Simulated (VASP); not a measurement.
# Mo4Se9 (a cell with a defect) in VASP: single point with PBE

Aim: the single point of Mo4Se9 (a cell with a defect) with PBE.

Everything below comes from runs of VASP 6.6.1. Logs are shortened: lines on timing, memory, paths and dates and some standing lists are left out, and cuts for length are marked.

### Step 1. The cell of the first run

The cell holds a defect, 39 atoms: a = 10.197 Å, b = 10.197 Å, c = 10.197 Å, α = 71.91°, β = 71.91°, γ = 71.91°.

### Step 2. Single point, PBE

INCAR reads:

```
ALGO     = Normal         # electronic algorithm
EDIFF    = 1E-6           # SCF threshold, eV
ENCUT    = 520            # plane-wave cutoff, eV
GGA      = PE             # functional
ISIF     = 2              # what is computed and relaxed
ISMEAR   = 0              # smearing method
LASPH    = T              # aspherical terms in the spheres
LCHARG   = F              # write CHGCAR
LREAL    = Auto         
LWAVE    = F              # write WAVECAR
NBANDS   = 190            # bands
NELM     = 60             # most SCF steps
PREC     = Accurate       # precision mode
SIGMA    = 0.01           # smearing width, eV
```

KPOINTS reads:

```
Automatic mesh
0
Gamma
  2 2 2
  0.5 0.5 0.5
```

POSCAR reads:

```
Mo4Se9
1.0
   -6.6419223477      1.9173578277     -7.4957537622
    4.9814417608      4.7933945692     -7.4957537622
    1.6604805869     -6.7107523970     -7.4957537622
Se Mo
27 12
Direct
    0.2563330906      0.6409484752      0.1024869367
    0.5155773639      0.9001927485      0.3617312101
    0.2066484061      0.1252074234      0.4425234554
    0.8238954958      0.6702883540      0.2830456685
    0.4368918224      0.2085108804      0.1318268156
    0.0473525486      0.7587499164      0.9750124354
    0.2856729694      0.8215072070      0.6700493419
    0.8973867315      0.3588919223      0.5179200177
    0.1288585893      0.4319679332      0.2202883779
    0.7405920388      0.9809849939      0.0528022522
    0.3741345317      0.5134739739      0.8935063947
    0.9742765377      0.0563815562      0.7435405777
    0.5963696093      0.5912637907      0.5867458849
    0.6717661716      0.2820021161      0.8204303838
    0.6636447646      0.0482601492      0.5097986107
    0.3568229492      0.2753843737      0.5927521271
    0.9721879033      0.8185402807      0.4313339234
    0.5851800773      0.3568032879      0.2800787423
    0.1930901602      0.9044280933      0.1207024524
    0.4339248961      0.9697954619      0.8183417495
    0.0477237110      0.5092158016      0.6682650695
    0.2745486062      0.5777055449      0.3659665548
    0.8907689891      0.1312136655      0.2029767954
    0.5198127087      0.6591639909      0.0392440064
    0.1246004170      0.2067266080      0.8938775571
    0.7465982809      0.7414383338      0.7369228352
    0.8221112234      0.4323390956      0.9707542631
    0.9392911881      0.8803071358      0.1800521463
    0.5728379659      0.4034706172      0.0233619444
    0.1772080983      0.9574533505      0.8650090788
    0.7955288630      0.4859284240      0.7182350799
    0.0188552326      0.5618234829      0.4189918121
    0.6391079544      0.1044218721      0.2560921386
    0.8720812338      0.1801442476      0.9474668855
    0.4956917512      0.7185136847      0.7854450343
    0.1013130394      0.2566966184      0.6416827091
    0.7198064875      0.7945536771      0.4852618005
    0.3338983001      0.3239065727      0.3418455973
    0.4099382925      0.0237233390      0.5659603336
```

Potentials or basis: VASP PAW PBE potentials, release 64 (Se, Mo_sv).

On the command line:

```bash
$ cat potpaw_PBE.64/Se/POTCAR potpaw_PBE.64/Mo_sv/POTCAR > POTCAR
$ mpirun -np 1 vasp_std > vasp.out
```

OUTCAR:

```text
EDIFF = 1E-6
   ENCUT = 520
   GGA = PE
   ISIF = 2
   ISMEAR = 0
   LASPH = T
   LREAL = Auto
   NELM = 60
   PREC = Accurate

 ion  position               nearest neighbor table
   1  0.256  0.641  0.102-  22 2.61  19 2.61  24 2.61  11 2.61   9 2.61   6 2.61
   2  0.516  0.900  0.362-  39 2.55  37 2.55  33 2.55
   3  0.207  0.125  0.443-  38 2.52  39 2.54  36 2.55
   4  0.824  0.670  0.283-  37 2.53  28 2.54  32 2.55
   5  0.437  0.209  0.132-  33 2.53  38 2.54  29 2.55
   6  0.047  0.759  0.975-  30 2.54  28 2.54   1 2.61
   7  0.286  0.822  0.670-  39 2.53  35 2.54  30 2.55
[... 18 lines left out ...]
  26  0.747  0.741  0.737-  35 2.52  37 2.54  31 2.55
  27  0.822  0.432  0.971-  29 2.52  34 2.53  31 2.54
  28  0.939  0.880  0.180-  10 2.52  23 2.52   6 2.54  19 2.54   4 2.54  17 2.54  33 3.24  34 3.26
                            37 3.26  30 3.41  32 3.44
  29  0.573  0.403  0.023-  14 2.52  27 2.52  24 2.54  11 2.54  18 2.55   5 2.55  34 3.23  33 3.26
                            31 3.27  35 3.41  38 3.44
  30  0.177  0.957  0.865-  12 2.52  25 2.52  19 2.54   6 2.54  20 2.55   7 2.55  36 3.23  39 3.26
                            34 3.27  28 3.41  35 3.44
  31  0.796  0.486  0.718-   8 2.53  21 2.53  14 2.54  27 2.54  26 2.55  13 2.55  32 3.23  35 3.26
                            29 3.27  36 3.30  34 3.30  37 3.34
  32  0.019  0.562  0.419-   8 2.52  21 2.52  22 2.54   9 2.54  17 2.55   4 2.55  31 3.23  37 3.26
                            36 3.27  38 3.41  28 3.44
  33  0.639  0.104  0.256-   5 2.53  18 2.53  10 2.54  23 2.54  15 2.54   2 2.55  28 3.24  29 3.26
                            38 3.26  37 3.33  39 3.33  34 3.34
  34  0.872  0.180  0.947-  14 2.53  27 2.53  12 2.54  25 2.54  23 2.55  10 2.55  29 3.23  28 3.26
                            30 3.27  31 3.30  36 3.30  33 3.34
  35  0.496  0.719  0.785-  13 2.52  26 2.52  11 2.54  24 2.54   7 2.54  20 2.54  37 3.24  31 3.26
                            39 3.26  29 3.41  30 3.44
  36  0.101  0.257  0.642-  12 2.53  25 2.53   8 2.54  21 2.54  16 2.55   3 2.55  30 3.23  38 3.26
                            32 3.27  31 3.30  34 3.30  39 3.34
  37  0.720  0.795  0.485-   4 2.53  17 2.53  13 2.54  26 2.54  15 2.54   2 2.55  35 3.24  32 3.26
                            28 3.26  39 3.33  33 3.33  31 3.34
  38  0.334  0.324  0.342-   3 2.52  16 2.52   9 2.54  22 2.54   5 2.54  18 2.54  39 3.24  36 3.26
                            33 3.26  32 3.41  29 3.44
  39  0.410  0.024  0.566-   7 2.53  20 2.53   3 2.54  16 2.54  15 2.54   2 2.55  38 3.24  30 3.26
                            35 3.26  37 3.33  33 3.33  36 3.34

  LATTYP: Found a trigonal (rhomboedric) cell.
 ALAT       =    10.1969465025
 COS(alpha) =     0.3105533410

  Lattice vectors:

 A1 = (  -6.6419223477,   1.9173578277,  -7.4957537622)
 A2 = (   4.9814417608,   4.7933945692,  -7.4957537622)
 A3 = (   1.6604805869,  -6.7107523970,  -7.4957537622)

Analysis of symmetry for initial positions (statically):
=====================================================================
 Subroutine PRICEL returns:
 Original cell was already a primitive cell.

 Routine SETGRP: Setting up the symmetry group for a
 trigonal (rhombohedral) supercell.

 Subroutine GETGRP returns: Found  3 space group operations
 (whereof  1 operations were pure point group operations)
 out of a pool of 12 trial point group operations.

The static configuration has the point symmetry C_1 .
 The point group associated with its full space group is C_3 .

Analysis of symmetry for dynamics (positions and initial velocities):
=====================================================================
 Subroutine PRICEL returns:
 Original cell was already a primitive cell.

 Routine SETGRP: Setting up the symmetry group for a
 trigonal (rhombohedral) supercell.

 Subroutine GETGRP returns: Found  3 space group operations
 (whereof  1 operations were pure point group operations)
 out of a pool of 12 trial point group operations.

The dynamic configuration has the point symmetry C_1 .
 The point group associated with its full space group is C_3 .

 Subroutine INISYM returns: Found  3 space group operations
 (whereof  1 operations are pure point group operations),
 and found     1 'primitive' translations

----------------------------------------------------------------------------------------

                                     Primitive cell

  volume of cell :     930.7154

  direct lattice vectors                    reciprocal lattice vectors
    -6.641922348  1.917357828 -7.495753762    -0.092651582  0.026746208 -0.044469622
     4.981441761  4.793394569 -7.495753762     0.069488687  0.066865520 -0.044469622
     1.660480587 -6.710752397 -7.495753762     0.023162896 -0.093611728 -0.044469622

  length of vectors
    10.196946503 10.196946503 10.196946503     0.106194268  0.106194268  0.106194268

  position of ions in fractional coordinates (direct lattice)
     0.256333091  0.640948475  0.102486937
     0.515577364  0.900192748  0.361731210
     0.206648406  0.125207423  0.442523455
     0.823895496  0.670288354  0.283045669
     0.436891822  0.208510880  0.131826816
     0.047352549  0.758749916  0.975012435
[... 31 lines left out ...]
     0.333898300  0.323906573  0.341845597
     0.409938293  0.023723339  0.565960334

  ion indices of the primitive-cell ions
   primitive index   ion index
                 1           1
                 2           2
                 3           3
                 4           4
                 5           5
                 6           6
[... 31 lines left out ...]
                38          38
                39          39

----------------------------------------------------------------------------------------

 KPOINTS: Automatic mesh

Automatic generation of k-mesh.
 Grid dimensions read from file:
 generate k-points for:    2    2    2

 Generating k-lattice:

  Cartesian coordinates                     Fractional coordinates (reciprocal lattice)
    -0.046325791  0.013373104 -0.022234811     0.500000000  0.000000000  0.000000000
     0.034744343  0.033432760 -0.022234811     0.000000000  0.500000000  0.000000000
     0.011581448 -0.046805864 -0.022234811     0.000000000  0.000000000  0.500000000

  Length of vectors
     0.053097134  0.053097134  0.053097134

  Shift w.r.t. Gamma in fractional coordinates (k-lattice)
     0.500000000  0.500000000  0.500000000

 Subroutine IBZKPT returns following result:
 ===========================================

 Found      2 irreducible k-points:

 Following reciprocal coordinates:
            Coordinates               Weight
  0.250000  0.250000  0.250000      2.000000
 -0.250000  0.250000  0.250000      6.000000
   k-points           NKPTS =      2   k-points in BZ     NKDIM =      2   number of bands    NBANDS=    190
   number of dos      NEDOS =    301   number of ions     NIONS =     39
   total plane-waves  NPLWV = 512000
   dimension x,y,z NGX =    80 NGY =   80 NGZ =   80
   dimension x,y,z NGXF=   160 NGYF=  160 NGZF=  160
   ions per type =              27  12
   NGX,Y,Z   is equivalent  to a cutoff of  13.04, 13.04, 13.04 a.u.
   NGXF,Y,Z  is equivalent  to a cutoff of  26.09, 26.09, 26.09 a.u.
 SYSTEM =  unknown system
   PREC   = accura    normal or accurate (medium, high low for compatibility)
   ISTART =      0    job   : 0-new  1-cont  2-samecut
   ICHARG =      2    charge: 1-file 2-atom 10-const
   ISPIN  =      1    spin polarized calculation?
   LNONCOLLINEAR =      F non collinear calculations
   LSORBIT =      F    spin-orbit coupling
   LASPH  =      T    aspherical Exc in radial PAW
   ENCUT  =  520.0 eV  38.22 Ry    6.18 a.u.  18.96 18.96 18.96*2*pi/ulx,y,z
   NELM   =     60;   NELMIN=  2; NELMDL= -5     # of ELM steps
   EDIFF  = 0.1E-05   stopping-criterion for ELM
   LREAL  =      T    real-space projection
   EDIFFG = 0.1E-04   stopping-criterion for IOM
   NSW    =      0    number of steps for IOM
   IBRION =     -1    ionic relax: 0-MD 1-quasi-New 2-CG
   NFREE  =      0    steps in history (QN), initial steepest desc. (CG)
   ISIF   =      2    stress and relaxation
   ISYM   =      2    0-nonsym 1-usesym 2-fastsym
   POTIM  = 0.5000    time-step for ionic-motion
   TEBEG  =    0.0;   TEEND  =   0.0 temperature during run
   PSTRESS=    0.0 pullay stress
   NELECT =     330.0000    total number of electrons
   NUPDOWN=      -1.0000    fix difference up-down
   EMIN   =  10.00;   EMAX   =-10.00  energy-range for DOS
   EFERMI =   0.00;   METHOD = LEGACY
   ISMEAR =     0;   SIGMA  =   0.01  broadening in eV -4-tet -1-fermi 0-gaus
   EFERMI_NEDOS =   21; number of points for ismear=-14 and -15
   IALGO  =     38    algorithm
   IMIX   =      4    mixing-type and parameters
     AMIX     =   0.40;   BMIX     =  1.00
     AMIX_MAG =   1.60;   BMIX_MAG =  1.00
  volume/ion in A,a.u.               =      23.86       161.05
  Fermi-wavevector in a.u.,A,eV,Ry     =   1.158708  2.189640 18.267226  1.342603
  Thomas-Fermi vector in A             =   2.295307
   LORBIT       =      0    0 simple, 1 ext, 2 COOP (PROOUT), +10 PAW based schemes
   GGA     = PE    functional components
   LHFCALC =     F    Hartree Fock is set to
   AEXX    =    0.0000 exact exchange contribution
   IVDW    =     0    specifies the selected vdW correction
   LEPSILON=     F    determine dielectric tensor
   LRPA    =     F    only Hartree local field effects (RPA)
 non-spin polarized calculation
 Gauss-broadening in eV      SIGMA  =   0.01
  energy-cutoff  :      520.00
  volume of cell :      930.72
 maximum number of plane-waves:     25057
 NGX is ok and might be reduce to    80
   NGX = 37   NGY = 37   NGZ = 37

 number of electron     329.9999999 magnetization

 Free energy of the ion-electron system (eV)
  ---------------------------------------------------
  ext. energy  EPLUGINS =         0.00000000
  ---------------------------------------------------
  free energy    TOTEN  =      -246.96430819 eV

  energy without entropy =     -246.96430819  energy(sigma->0) =     -246.96430819

 E-fermi :   4.6741     XC(G=0):  -9.5284

 val. band max:        4.5410538813   @ k =  -0.2500   0.2500   0.2500
 cond. band min:       4.8530909294   @ k =   0.2500   0.2500   0.2500
 fundamental gap:      0.3120370481
 Fermi energy:         4.6741006900

 k-point     1 :       0.2500    0.2500    0.2500
  band No.  band energies     occupation
      1     -56.5620      2.00000
      2     -56.5519      2.00000
      3     -56.5519      2.00000
      4     -56.5380      2.00000
      5     -56.5330      2.00000
      6     -56.5330      2.00000
[... 169 lines left out ...]
    176       6.2205      0.00000
    177       6.2237      0.00000

 k-point     2 :      -0.2500    0.2500    0.2500
  band No.  band energies     occupation
      1     -56.5616      2.00000
      2     -56.5525      2.00000
      3     -56.5520      2.00000
      4     -56.5374      2.00000
      5     -56.5339      2.00000
      6     -56.5324      2.00000
[... 169 lines left out ...]
    176       6.2436      0.00000
    177       6.2610      0.00000
 [bands above 177 left out]

------------------------ aborting loop because EDIFF is reached ----------------------------------------

  FORCE on cell =-STRESS in cart. coord.  units (eV):
  Direction    XX          YY          ZZ          XY          YZ          ZX
  --------------------------------------------------------------------------------------
  -------------------------------------------------------------------------------------
  Total       13.8481652     13.8481652      1.1652629     -0.0000001      0.0000000     -0.0000000
  in kB       23.8388843     23.8388843      2.0059386     -0.0000001      0.0000000     -0.0000000
  external PRESSURE =      16.5612357 kB  Pullay stress =       0.0000000 kB

 VOLUME and BASIS-vectors are now :
 -----------------------------------------------------------------------------
  energy-cutoff  :      520.00
  volume of cell :      930.72
      direct lattice vectors                 reciprocal lattice vectors
    -6.641922348  1.917357828 -7.495753762    -0.092651582  0.026746208 -0.044469622
     4.981441761  4.793394569 -7.495753762     0.069488687  0.066865520 -0.044469622
     1.660480587 -6.710752397 -7.495753762     0.023162896 -0.093611728 -0.044469622

 POSITION                                       TOTAL-FORCE (eV/Angst)
 -----------------------------------------------------------------------------------
      1.66048      2.87604     -7.49402        -0.000000     -0.000000     -0.003408
      1.66048      2.87604    -13.32371        -0.000000      0.000000      0.032201
     -0.01403     -1.97328     -5.80456        -0.000225     -0.001417      0.031331
     -1.66326      2.89321    -13.32167        -0.000853      0.000669      0.026801
     -1.64422      0.95250     -5.82592         0.001006      0.000405      0.026801
      5.08415     -2.81529    -13.35080        -0.007079     -0.007695      0.025022
[... 31 lines left out ...]
     -0.03658     -0.10123     -7.49313        -0.002255      0.004067      0.000152
     -1.66484     -2.89831     -7.49292         0.001609     -0.000248      0.000396
 -----------------------------------------------------------------------------------
    total drift:                                0.000107     -0.000066     -0.017387

  FREE ENERGIE OF THE ION-ELECTRON SYSTEM (eV)
  ---------------------------------------------------
  free  energy   TOTEN  =      -246.9643081879 eV

  energy  without entropy=     -246.9643081879  energy(sigma->0) =     -246.96430819
```

Run time: 23 min. Hardware: 1 thread of Oxide Virtual Turin-like, shared host; peak memory 1 GiB.

What came out:

| Property | Result |
| --- | --- |
| Free energy | -246.9643 eV |
| Pressure | 1.7 GPa |
| Largest force | 0.037 eV/Å |
| Band gap on the k mesh | 0.31 eV |

Forces on the atoms (eV/Å):
```
Se   0.000  0.000 -0.003
Se   0.000  0.000  0.032
Se   0.000 -0.001  0.031
Se  -0.001  0.001  0.027
Se   0.001  0.000  0.027
Se  -0.007 -0.008  0.025
Se   0.000 -0.001  0.027
Se   0.000 -0.003  0.037
Se  -0.003  0.010  0.025
Se   0.001  0.001  0.031
Se   0.010 -0.002  0.025
Se   0.003  0.002  0.037
Se  -0.001  0.001  0.031
Se  -0.003  0.001  0.037
Se   0.000  0.000 -0.026
Se  -0.002 -0.002 -0.033
Se  -0.002  0.002 -0.030
Se   0.003  0.001 -0.030
Se  -0.009 -0.002 -0.026
Se  -0.001 -0.003 -0.030
Se   0.000 -0.003 -0.033
Se   0.002  0.009 -0.026
Se   0.003 -0.001 -0.033
Se   0.006 -0.006 -0.026
Se   0.003  0.001 -0.033
Se  -0.001  0.003 -0.033
Se  -0.003  0.002 -0.033
Mo  -0.002 -0.004  0.000
Mo   0.004 -0.005  0.001
Mo  -0.007 -0.001  0.001
Mo   0.001  0.000  0.000
Mo   0.003  0.006  0.001
Mo  -0.001  0.002  0.000
Mo  -0.001 -0.001  0.000
Mo   0.005  0.000  0.000
Mo   0.000  0.001  0.000
Mo  -0.001 -0.001  0.000
Mo  -0.002  0.004  0.000
Mo   0.002  0.000  0.000
```

Levels at points of the mesh, in eV from the valence-band top:
| k point | band 161 | band 162 | band 163 | band 164 | band 165 | band 166 | band 167 | band 168 | band 169 | band 170 |
| --- | --- | --- | --- | --- | --- | --- | --- | --- | --- | --- |
| (0.25, 0.25, 0.25) | -0.69 | -0.67 | -0.38 | -0.03 | -0.02 | 0.31 | 1.00 | 1.08 | 1.26 | 1.36 |
